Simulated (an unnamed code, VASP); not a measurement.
Hg: VASP beside the unnamed code

```
Hg
1.0
     0.00000    2.13106    3.01332
     2.13106    0.00000    3.01332
     2.13106    2.13106    0.00000
Hg
1
Direct
  0.00000 0.00000 0.00000
```

Alike in both runs: task single point; functional PBE; dispersion D3(BJ); k mesh 20 × 20 × 20; occupations gaussian, width 0.15 eV; no spin polarisation.

|  | VASP | unnamed code |
| --- | --- | --- |
| version | VASP 6.6.1 | unnamed code |
| potentials or method | VASP PAW PBE potentials, release 64 (Hg) | scalar-relativistic, plane waves, PAW |
| plane-wave cutoff (eV) | 520 | 420 |
| valence electrons in the cell | 12 | 20 |

```csv
,VASP,unnamed code,unnamed code less VASP
gap on the k mesh at the Fermi level (eV),none,none,-
pressure (GPa),-0.8,-1.1,-0.21
"traceless stress, the component that is largest in VASP (GPa)",-1.39,-1.21,+0.178
```

A gap of «none» marks a metal or a gap that the smearing closes. VASP's potentials hold 12 valence electrons a cell and the unnamed code's 20, so a difference there can come from the potentials and not from the codes.

Neither program's run includes spin-orbit coupling.

Run times:

- unnamed code: 5.5 s of wall time on 1 thread (processor not recorded), started by `dft run input.yaml --threads 1 --pin off --max-ram 1228MiB --backend cpu --events-out ev --progress --plain --runs-dir out`.

Each run was timed once on a shared host, so it is rough. A time includes anything else that the run computed. The unnamed code was a development build.
